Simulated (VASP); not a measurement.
# Mn (P6_3/mmc) in VASP: notebook, part 2 of 2

VASP 6.6.1. The steps go on from the part before.

**4. Single point, r2SCAN**

Input file POSCAR:

```
Mn
1.0
    3.6671850086      0.0000000000      0.0000000000
   -1.8335925043      3.1758753778      0.0000000000
    0.0000000000      0.0000000000      4.2908661412
Mn
4
Direct
    0.0000000000      0.0000000000      0.2500000000
    0.0000000000      0.0000000000      0.7500000000
    0.3333333333      0.6666666667      0.7500000000
    0.6666666667      0.3333333333      0.2500000000
```

Input file INCAR.step1:

```
PREC     = Accurate       # precision mode
ENCUT    = 660            # plane-wave cutoff, eV
ISMEAR   = 0              # smearing method
SIGMA    = 0.1            # smearing width, eV
LREAL    = False          # projectors in reciprocal space
LASPH    = True           # aspherical terms in the spheres
NELM     = 120            # most SCF steps
NBANDS   = 38             # bands
GGA      = PE             # functional
ALGO     = Normal         # electronic algorithm
EDIFF    = 1E-5           # SCF threshold, eV
LWAVE    = True           # write WAVECAR
LCHARG   = False          # write CHGCAR
GGA_COMPAT= False
```

Input file INCAR.step2:

```
PREC     = Accurate       # precision mode
ENCUT    = 660            # plane-wave cutoff, eV
EDIFF    = 1E-6           # SCF threshold, eV
ISMEAR   = 0              # smearing method
SIGMA    = 0.1            # smearing width, eV
LREAL    = False          # projectors in reciprocal space
LASPH    = True           # aspherical terms in the spheres
NELM     = 120            # most SCF steps
ALGO     = Normal         # electronic algorithm
ISIF     = 2              # what is computed and relaxed
LWAVE    = False          # write WAVECAR
LCHARG   = False          # write CHGCAR
METAGGA  = R2SCAN         # meta-GGA
LMIXTAU  = True         
NBANDS   = 38             # bands
ISTART   = 1            
GGA_COMPAT= False
```

Input file KPOINTS:

```
regular mesh
0
Gamma
  15 15 12
```

Potentials or basis: VASP PAW PBE potentials, release 64 (Mn_sv).

Command:

```bash
$ cat potpaw_PBE.64/Mn_sv/POTCAR > POTCAR
$ cp INCAR.step1 INCAR
$ mpirun -np 1 vasp_std > vasp.out
$ cp INCAR.step2 INCAR
$ mpirun -np 1 vasp_std > vasp.out
```

Wall time 24 min (1 thread of AMD EPYC 9R45 (Zen 5), shared host); peak memory 0.43 GiB.

The run converged. Its results:

```yaml
Free_energy: -54.1835 eV
Pressure: -1.5 GPa
Band_gap_on_the_k_mesh: zero (bands 30 and 31 overlap by 1.19 eV)
```

Stress tensor (GPa, compression positive):
```
-1.40  0.00  0.00
 0.00 -1.40  0.00
 0.00  0.00 -1.75
```

Levels at points of the mesh, in eV from the Fermi level:
```tsv
k point	band 28	band 29	band 30	band 31	band 32	band 33
(0.00, 0.00, 0.00)	-1.07	-1.07	-0.75	-0.75	-0.25	-0.24
(0.00, 0.00, 0.50)	-1.65	-0.59	-0.59	-0.59	-0.59	0.26
```

Caveat: the PAW data sets were made with another functional, which shifts forces and pressure a little; the run has no spin polarisation. Spin polarisation is off, so any magnetic state and its effect on volume and gap are missing.

**5. Relaxation of cell and atoms, r2SCAN, collinear spin, ferromagnetic start**

This run uses another cell than the first one, of 13.93 Å³/atom.

Input file POSCAR:

```
Mn
1.0
    2.7123478499      0.0000000000      0.0000000000
   -1.3561739249      2.3489621419      0.0000000000
    0.0000000000      0.0000000000      8.7478571597
Mn
4
Direct
    0.0000000000      0.0000000000      0.0000000000
    0.0000000000      0.0000000000      0.5000000000
    0.3333333333      0.6666666667      0.7500000000
    0.6666666667      0.3333333333      0.2500000000
```

Input file INCAR.step1:

```
  PREC = Accurate
  ENCUT = 600
  ISMEAR = 0
  SIGMA = 0.1
  LREAL = F
  LASPH = T
  NELM = 150
  ISPIN = 2
  MAGMOM = 3.95 3.95 3.93 3.93
  LMAXMIX = 4
  GGA = PE
  ALGO = Normal
  EDIFF = 1E-4
  LWAVE = T
  LCHARG = F
```

Input file INCAR.step2:

```
  PREC = Accurate
  ENCUT = 600
  EDIFF = 1E-6
  ISMEAR = 0
  SIGMA = 0.1
  LREAL = F
  LASPH = T
  NELM = 150
  ALGO = Normal
  ISIF = 3
  LWAVE = F
  LCHARG = F
  ISPIN = 2
  MAGMOM = 3.95 3.95 3.93 3.93
  LORBIT = 11
  LMAXMIX = 4
  METAGGA = R2SCAN
  LMIXTAU = T
  IBRION = 2
  NSW = 90
  EDIFFG = -0.04
  ISTART = 1
```

Input file KPOINTS:

```
regular mesh
0
Gamma
  9 9 2
```

Potentials or basis: VASP PAW PBE potentials, release 64 (Mn_pv).

Command:

```bash
$ cat potpaw_PBE.64/Mn_pv/POTCAR > POTCAR
$ cp INCAR.step1 INCAR
$ mpirun -np 1 vasp_std > vasp.out
$ cp INCAR.step2 INCAR
$ mpirun -np 1 vasp_std > vasp.out
```

Run time: 77 min. Hardware: 1 thread of Oxide Virtual Turin-like, shared host; peak memory 0.27 GiB.

It converged, with:

- Free energy: -58.4352 eV
- Relaxed volume: 15.52 Å³/atom
- Relaxed cell: a = 2.821 Å, b = 2.821 Å, c = 9.012 Å, α = 90.00°, β = 90.00°, γ = 120.00°
- Space group after relaxing (to 0.1 Å): P6_3/mmc (No. 194)
- Energy gained by relaxing: 50.8 meV/atom
- Ionic steps: 7
- Pressure after relaxing: 0.0 GPa
- Net moment: 15.35 μB per cell
- Site moments: Mn +3.78, +3.77 (each value once) μB
- Valence electrons inside the program's atomic spheres: Mn 11.52

The path:
```csv
step,energy change (eV),largest force (eV/Å),pressure (GPa),volume (Å³)
1,0.0000,0.0000,9.28,55.73
2,-0.1936,0.0000,-0.75,62.50
3,-0.1954,0.0000,0.14,61.96
4,-0.2024,0.0000,-0.43,62.35
5,-0.2025,0.0000,-0.53,62.41
6,-0.2030,0.0000,0.31,61.96
7,-0.2031,0.0000,0.03,62.10
```

Final structure:
```yaml
crystal:
  lattice:
    - [2.82072, 0.00000, 0.00000]
    - [-1.41036, 2.44281, 0.00000]
    - [0.00000, 0.00000, 9.01235]
  atoms:
    - { symbol: Mn, position: [0.00000, 0.00000, 0.00000] }
    - { symbol: Mn, position: [0.00000, 0.00000, 0.50000] }
    - { symbol: Mn, position: [0.33333, 0.66667, 0.75000] }
    - { symbol: Mn, position: [0.66667, 0.33333, 0.25000] }
```

Levels at points of the mesh, in eV from the Fermi level:
Spin up:
```
           k point  band 31  band 32  band 33  band 34  band 35  band 36  band 37  band 38
(0.00, 0.00, 0.00)    -1.74    -1.50    -1.50    -1.15    -1.15    -0.39     4.54    12.02
(0.00, 0.00, 0.50)    -1.87    -1.87    -1.31    -1.31    -1.31    -1.31     7.23     7.23
```
Spin down:
| k point | band 15 | band 16 | band 17 | band 18 | band 19 | band 20 | band 21 | band 22 |
| --- | --- | --- | --- | --- | --- | --- | --- | --- |
| (0.00, 0.00, 0.00) | -5.62 | -2.11 | -0.30 | 1.09 | 1.10 | 1.86 | 1.86 | 1.90 |
| (0.00, 0.00, 0.50) | -3.54 | -3.54 | 0.30 | 0.30 | 1.80 | 1.80 | 1.96 | 1.96 |

Caveat: the PAW data sets were made with another functional, which shifts forces and pressure a little.

**6. Overview**

| task | potentials or basis | spin | cell | k mesh | cutoff (eV) | gap on the mesh (eV) | pressure (GPa) | relaxed volume (Å³/atom) |
| --- | --- | --- | --- | --- | --- | --- | --- | --- |
| single point | VASP PAW PBE potentials, release 64 (Mn_pv) | off | a = 3.673, b = 3.673, c = 4.279 Å, angles 90.0, 90.0, 120.0°, 4 atoms, atomic positions A | 6 × 6 × 4 | 520 | none | 1.0 | - |
| relaxation of cell and atoms | VASP PAW PBE potentials, release 64 (Mn_pv) | off | relaxed from a = 3.657, b = 3.657, c = 4.345 Å, angles 90.0, 90.0, 120.0°, 4 atoms, atomic positions A | 6 × 6 × 4 | 600 | none | -0.2 | 12.56 |
| single point | VASP PAW PBE potentials, release 64 (Mn_sv) | off | a = 3.667, b = 3.667, c = 4.291 Å, angles 90.0, 90.0, 120.0°, 4 atoms, atomic positions A | 15 × 15 × 12 | 660 | none | -1.5 | - |
| relaxation of cell and atoms | VASP PAW PBE potentials, release 64 (Mn_pv) | collinear, ferromagnetic start | relaxed from a = 2.712, b = 2.712, c = 8.748 Å, angles 90.0, 90.0, 120.0°, 4 atoms, atomic positions B | 9 × 9 × 2 | 600 | none | 0.0 | 15.52 |

Alike in all rows: level r2SCAN; smearing gaussian 0.1 eV.

Caveats: some runs use coarse meshes; the PAW data sets were made with another functional, which shifts forces and pressure a little.

Absolute energies hang on the potentials; compare differences alone.
